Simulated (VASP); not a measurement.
# Mg (R-3m) in VASP: single point with PBE

Aim: the single point of Mg with PBE.

All numbers are computed with VASP 6.6.1; they aren't measurements. Logs are shortened: lines on timing, memory, paths and dates and some standing lists are left out, and cuts for length are marked.

### 1 The cell of the first run

Symmetry: R-3m, No. 166, trigonal system. The conventional cell has a = 7.353 Å, b = 7.353 Å, c = 23.918 Å, α = 90.00°, β = 90.00°, γ = 120.00°. Within 3.9 Å of Mg (site symmetry m) lie 6 Mg at 2.99 to 3.30 Å. Within 3.9 Å of Mg (site symmetry m) lie 7 Mg at 2.96 to 3.30 Å.

### 2 Single point, PBE

Contents of INCAR:

```
SYSTEM = Mg
PREC = Accurate ; ENCUT = 520
EDIFF = 1E-6 ; ISMEAR = 0
SIGMA = 0.1 ; LREAL = .FALSE.
LASPH = .TRUE. ; NELM = 80
ALGO = Fast ; ISIF = 2
LWAVE = .FALSE. ; LCHARG = .FALSE.
GGA = PE ; NBANDS = 24
```

Contents of KPOINTS:

```
Automatic mesh
0
G
  6 6 6
  0 0 0
```

Contents of POSCAR:

```
Mg
1.0
    3.6766150108      2.1226946662      7.9726466736
   -3.6766150108      2.1226946662      7.9726466736
    0.0000000000     -4.2453893324      7.9726466736
Mg
12
Direct
    0.0846339115      0.5141684163      0.0846339115
    0.0846339115      0.0846339115      0.5141684163
    0.5141684163      0.0846339115      0.0846339115
    0.9153660885      0.4858315837      0.9153660885
    0.4858315837      0.9153660885      0.9153660885
    0.9153660885      0.9153660885      0.4858315837
    0.2309298053      0.6351104583      0.2309298053
    0.2309298053      0.2309298053      0.6351104583
    0.6351104583      0.2309298053      0.2309298053
    0.7690701947      0.3648895417      0.7690701947
    0.3648895417      0.7690701947      0.7690701947
    0.7690701947      0.7690701947      0.3648895417
```

Potentials or basis: VASP PAW PBE potentials, release 64 (Mg).

Launch:

```console
cat potpaw_PBE.64/Mg/POTCAR > POTCAR
mpirun -np 1 vasp_std > vasp.out
```

OUTCAR:

```text
SYSTEM = Mg
   PREC = Accurate
   ENCUT = 520
   EDIFF = 1E-6
   ISMEAR = 0
   LREAL = .FALSE.
   LASPH = .TRUE.
   NELM = 80
   ISIF = 2
   GGA = PE

 ion  position               nearest neighbor table
   1  0.085  0.514  0.085-   4 2.99  12 3.03  11 3.03   3 3.16   2 3.16   7 3.30
   2  0.085  0.085  0.514-   6 2.99  10 3.03  11 3.03   3 3.16   1 3.16   8 3.30
   3  0.514  0.085  0.085-   5 2.99  12 3.03  10 3.03   1 3.16   2 3.16   9 3.30
   4  0.915  0.486  0.915-   1 2.99   8 3.03   9 3.03   5 3.16   6 3.16  10 3.30
   5  0.486  0.915  0.915-   3 2.99   8 3.03   7 3.03   4 3.16   6 3.16  11 3.30
   6  0.915  0.915  0.486-   2 2.99   7 3.03   9 3.03   4 3.16   5 3.16  12 3.30
   7  0.231  0.635  0.231-  12 2.96  11 2.96   9 2.97   8 2.97   6 3.03   5 3.03   1 3.30
   8  0.231  0.231  0.635-  10 2.96  11 2.96   7 2.97   9 2.97   4 3.03   5 3.03   2 3.30
   9  0.635  0.231  0.231-  12 2.96  10 2.96   7 2.97   8 2.97   6 3.03   4 3.03   3 3.30
  10  0.769  0.365  0.769-   8 2.96   9 2.96  11 2.97  12 2.97   2 3.03   3 3.03   4 3.30
  11  0.365  0.769  0.769-   8 2.96   7 2.96  10 2.97  12 2.97   2 3.03   1 3.03   5 3.30
  12  0.769  0.769  0.365-   7 2.96   9 2.96  10 2.97  11 2.97   1 3.03   3 3.03   6 3.30

  LATTYP: Found a trigonal (rhomboedric) cell.
 ALAT       =     9.0325204437
 COS(alpha) =     0.6686336521

  Lattice vectors:

 A1 = (   3.6766150108,   2.1226946662,   7.9726466736)
 A2 = (  -3.6766150108,   2.1226946662,   7.9726466736)
 A3 = (   0.0000000000,  -4.2453893324,   7.9726466736)

Analysis of symmetry for initial positions (statically):
=====================================================================
 Subroutine PRICEL returns:
 Original cell was already a primitive cell.

 Routine SETGRP: Setting up the symmetry group for a
 trigonal (rhombohedral) supercell.

 Subroutine GETGRP returns: Found 12 space group operations
 (whereof 12 operations were pure point group operations)
 out of a pool of 12 trial point group operations.

The static configuration has the point symmetry D_3d.

Analysis of symmetry for dynamics (positions and initial velocities):
=====================================================================
 Subroutine PRICEL returns:
 Original cell was already a primitive cell.

 Routine SETGRP: Setting up the symmetry group for a
 trigonal (rhombohedral) supercell.

 Subroutine GETGRP returns: Found 12 space group operations
 (whereof 12 operations were pure point group operations)
 out of a pool of 12 trial point group operations.

The dynamic configuration has the point symmetry D_3d.

 Subroutine INISYM returns: Found 12 space group operations
 (whereof 12 operations are pure point group operations),
 and found     1 'primitive' translations

----------------------------------------------------------------------------------------

                                     Primitive cell

  volume of cell :     373.3270

  direct lattice vectors                    reciprocal lattice vectors
     3.676615011  2.122694666  7.972646674     0.135994658  0.078516552  0.041809621
    -3.676615011  2.122694666  7.972646674    -0.135994658  0.078516552  0.041809621
     0.000000000 -4.245389332  7.972646674     0.000000000 -0.157033104  0.041809621

  length of vectors
     9.032520444  9.032520444  9.032520444     0.162503662  0.162503662  0.162503662

  position of ions in fractional coordinates (direct lattice)
     0.084633911  0.514168416  0.084633911
     0.084633911  0.084633911  0.514168416
     0.514168416  0.084633911  0.084633911
     0.915366089  0.485831584  0.915366089
     0.485831584  0.915366089  0.915366089
     0.915366089  0.915366089  0.485831584
     0.230929805  0.635110458  0.230929805
     0.230929805  0.230929805  0.635110458
     0.635110458  0.230929805  0.230929805
     0.769070195  0.364889542  0.769070195
     0.364889542  0.769070195  0.769070195
     0.769070195  0.769070195  0.364889542

  ion indices of the primitive-cell ions
   primitive index   ion index
                 1           1
                 2           2
                 3           3
                 4           4
                 5           5
                 6           6
                 7           7
                 8           8
                 9           9
                10          10
                11          11
                12          12

----------------------------------------------------------------------------------------

 KPOINTS: Automatic mesh

Automatic generation of k-mesh.
 Grid dimensions read from file:
 generate k-points for:    6    6    6

 Generating k-lattice:

  Cartesian coordinates                     Fractional coordinates (reciprocal lattice)
     0.022665776  0.013086092  0.006968270     0.166666667  0.000000000 -0.000000000
    -0.022665776  0.013086092  0.006968270     0.000000000  0.166666667 -0.000000000
     0.000000000 -0.026172184  0.006968270    -0.000000000 -0.000000000  0.166666667

  Length of vectors
     0.027083944  0.027083944  0.027083944

  Shift w.r.t. Gamma in fractional coordinates (k-lattice)
     0.000000000  0.000000000  0.000000000

 Subroutine IBZKPT returns following result:
 ===========================================

 Found     32 irreducible k-points:

 Following reciprocal coordinates:
            Coordinates               Weight
  0.000000  0.000000  0.000000      1.000000
  0.166667  0.000000  0.000000      6.000000
  0.333333  0.000000 -0.000000      6.000000
  0.500000  0.000000  0.000000      3.000000
  0.166667  0.166667  0.000000      6.000000
  0.333333  0.166667 -0.000000     12.000000
[... 16 lines left out ...]
  0.500000  0.500000  0.166667      6.000000
 -0.333333  0.500000  0.166667     12.000000
 [... further k-points ...]
   k-points           NKPTS =     32   k-points in BZ     NKDIM =     32   number of bands    NBANDS=     24
   number of dos      NEDOS =    301   number of ions     NIONS =     12
   total plane-waves  NPLWV = 343000
   dimension x,y,z NGX =    70 NGY =   70 NGZ =   70
   dimension x,y,z NGXF=   140 NGYF=  140 NGZF=  140
   ions per type =              12
   NGX,Y,Z   is equivalent  to a cutoff of  12.88, 12.88, 12.88 a.u.
   NGXF,Y,Z  is equivalent  to a cutoff of  25.77, 25.77, 25.77 a.u.
 SYSTEM =  Mg
   PREC   = accura    normal or accurate (medium, high low for compatibility)
   ISTART =      0    job   : 0-new  1-cont  2-samecut
   ICHARG =      2    charge: 1-file 2-atom 10-const
   ISPIN  =      1    spin polarized calculation?
   LNONCOLLINEAR =      F non collinear calculations
   LSORBIT =      F    spin-orbit coupling
   LASPH  =      T    aspherical Exc in radial PAW
   ENCUT  =  520.0 eV  38.22 Ry    6.18 a.u.  16.79 16.79 16.79*2*pi/ulx,y,z
   NELM   =     80;   NELMIN=  2; NELMDL= -5     # of ELM steps
   EDIFF  = 0.1E-05   stopping-criterion for ELM
   LREAL  =      F    real-space projection
   EDIFFG = 0.1E-04   stopping-criterion for IOM
   NSW    =      0    number of steps for IOM
   IBRION =     -1    ionic relax: 0-MD 1-quasi-New 2-CG
   NFREE  =      0    steps in history (QN), initial steepest desc. (CG)
   ISIF   =      2    stress and relaxation
   ISYM   =      2    0-nonsym 1-usesym 2-fastsym
   POTIM  = 0.5000    time-step for ionic-motion
   TEBEG  =    0.0;   TEEND  =   0.0 temperature during run
   PSTRESS=    0.0 pullay stress
   NELECT =      24.0000    total number of electrons
   NUPDOWN=      -1.0000    fix difference up-down
   EMIN   =  10.00;   EMAX   =-10.00  energy-range for DOS
   EFERMI =   0.00;   METHOD = LEGACY
   ISMEAR =     0;   SIGMA  =   0.10  broadening in eV -4-tet -1-fermi 0-gaus
   EFERMI_NEDOS =   21; number of points for ismear=-14 and -15
   IALGO  =     68    algorithm
   IMIX   =      4    mixing-type and parameters
     AMIX     =   0.40;   BMIX     =  1.00
     AMIX_MAG =   1.60;   BMIX_MAG =  1.00
  volume/ion in A,a.u.               =      31.11       209.94
  Fermi-wavevector in a.u.,A,eV,Ry     =   0.655816  1.239313  5.851795  0.430095
  Thomas-Fermi vector in A             =   1.726812
   LORBIT       =      0    0 simple, 1 ext, 2 COOP (PROOUT), +10 PAW based schemes
   GGA     = PE    functional components
   LHFCALC =     F    Hartree Fock is set to
   AEXX    =    0.0000 exact exchange contribution
   IVDW    =     0    specifies the selected vdW correction
   LEPSILON=     F    determine dielectric tensor
   LRPA    =     F    only Hartree local field effects (RPA)
 non-spin polarized calculation
 RMM-DIIS sequential band-by-band and
 Gauss-broadening in eV      SIGMA  =   0.10
  energy-cutoff  :      520.00
  volume of cell :      373.33
 maximum number of plane-waves:     10109
 NGX is ok and might be reduce to    70

 number of electron      24.0000000 magnetization

 Free energy of the ion-electron system (eV)
  ---------------------------------------------------
  ext. energy  EPLUGINS =         0.00000000
  ---------------------------------------------------
  free energy    TOTEN  =       -13.00929235 eV

  energy without entropy =      -12.97131905  energy(sigma->0) =      -12.99030570

 E-fermi :   1.0287     XC(G=0):  -7.4107

 val. band max:        1.0170793936   @ k =   0.5000   0.3333  -0.0000
 cond. band min:       1.0355260526   @ k =   0.1667   0.0000   0.0000
 fundamental gap:      0.0184466589
 Fermi energy:         1.0286908620

 k-point     1 :       0.0000    0.0000    0.0000
  band No.  band energies     occupation
      1      -4.8944      2.00000
      2      -2.5621      2.00000
      3      -2.1471      2.00000
      4      -1.3400      2.00000
      5      -1.3400      2.00000
      6      -1.3306      2.00000
[... 16 lines left out ...]
     23       4.9028      0.00000
     24       4.9663      0.00000

 k-point     2 :       0.1667    0.0000    0.0000
  band No.  band energies     occupation
      1      -4.7888      2.00000
      2      -2.5931      2.00000
      3      -2.2761      2.00000
      4      -1.9688      2.00000
      5      -1.7805      2.00000
      6      -1.4500      2.00000
[... 586 lines left out ...]
 k-point    24 :      -0.3333    0.5000    0.1667
  band No.  band energies     occupation
      1      -3.9990      2.00000
      2      -3.5127      2.00000
      3      -3.0656      2.00000
      4      -2.8157      2.00000
      5      -1.9289      2.00000
      6      -1.1134      2.00000
[... 16 lines left out ...]
     23       4.0603      0.00000
     24       4.1405      0.00000

 [... further k-points ...]
[... 5 lines left out ...]
  --------------------------------------------------------------------------------------
  -------------------------------------------------------------------------------------
  Total       -0.1362742     -0.1362742     -0.0849332      0.0000000      0.0000000      0.0000000
  in kB       -0.5848369     -0.5848369     -0.3645009      0.0000000      0.0000000      0.0000000
  external PRESSURE =      -0.5113916 kB  Pullay stress =       0.0000000 kB

 VOLUME and BASIS-vectors are now :
 -----------------------------------------------------------------------------
  energy-cutoff  :      520.00
  volume of cell :      373.33
      direct lattice vectors                 reciprocal lattice vectors
     3.676615011  2.122694666  7.972646674     0.135994658  0.078516552  0.041809621
    -3.676615011  2.122694666  7.972646674    -0.135994658  0.078516552  0.041809621
     0.000000000 -4.245389332  7.972646674     0.000000000 -0.157033104  0.041809621

 POSITION                                       TOTAL-FORCE (eV/Angst)
 -----------------------------------------------------------------------------------
     -1.57923      0.91177      5.44880         0.000518     -0.000299      0.004913
      0.00000     -1.82354      5.44880         0.000000      0.000598      0.004913
      1.57923      0.91177      5.44880        -0.000518     -0.000299      0.004913
      1.57923     -0.91177     18.46914        -0.000518      0.000299     -0.004913
     -1.57923     -0.91177     18.46914         0.000518      0.000299     -0.004913
      0.00000      1.82354     18.46914         0.000000     -0.000598     -0.004913
     -1.48602      0.85795      8.74575        -0.000945      0.000546      0.000490
      0.00000     -1.71590      8.74575         0.000000     -0.001091      0.000490
      1.48602      0.85795      8.74575         0.000945      0.000546      0.000490
      1.48602     -0.85795     15.17219         0.000945     -0.000546     -0.000490
     -1.48602     -0.85795     15.17219        -0.000945     -0.000546     -0.000490
      0.00000      1.71590     15.17219         0.000000      0.001091     -0.000490
 -----------------------------------------------------------------------------------
    total drift:                               -0.000000      0.000000      0.000000

  FREE ENERGIE OF THE ION-ELECTRON SYSTEM (eV)
  ---------------------------------------------------
  free  energy   TOTEN  =       -13.0092923457 eV

  energy  without entropy=      -12.9713190472  energy(sigma->0) =      -12.99030570
```

It took 12 min on 1 thread of Intel Xeon Platinum 8259CL at 2.50GHz (Skylake/Cascade Lake), shared host; peak memory 0.8 GiB.

What came out:

```yaml
Free_energy: -13.0093 eV
Pressure: -0.1 GPa
Largest_force: 0.005 eV/Å
Band_gap_on_the_k_mesh: zero (bands 12 and 13 overlap by 1.00 eV)
```

Forces on the atoms (eV/Å):
```
Mg   0.001  0.000  0.005
Mg   0.000  0.001  0.005
Mg  -0.001  0.000  0.005
Mg  -0.001  0.000 -0.005
Mg   0.001  0.000 -0.005
Mg   0.000 -0.001 -0.005
Mg  -0.001  0.001  0.000
Mg   0.000 -0.001  0.000
Mg   0.001  0.001  0.000
Mg   0.001 -0.001  0.000
Mg  -0.001 -0.001  0.000
Mg   0.000  0.001  0.000
```

Levels at points of the mesh, in eV from the Fermi level:
| k point | band 9 | band 10 | band 11 | band 12 | band 13 | band 14 | band 15 | band 16 |
| --- | --- | --- | --- | --- | --- | --- | --- | --- |
| (0.00, 0.00, 0.00) | -1.29 | -1.23 | -1.23 | -0.74 | -0.65 | -0.65 | 0.07 | 1.31 |
| (0.50, 0.00, 0.00) | -1.51 | -0.65 | 0.15 | 0.18 | 0.30 | 0.89 | 1.36 | 1.51 |
| (0.50, 0.50, 0.00) | -0.58 | -0.57 | -0.49 | -0.07 | 0.26 | 0.33 | 0.41 | 0.90 |
| (0.50, 0.50, 0.50) | -1.05 | -0.71 | -0.71 | -0.62 | -0.43 | -0.43 | 0.16 | 0.47 |
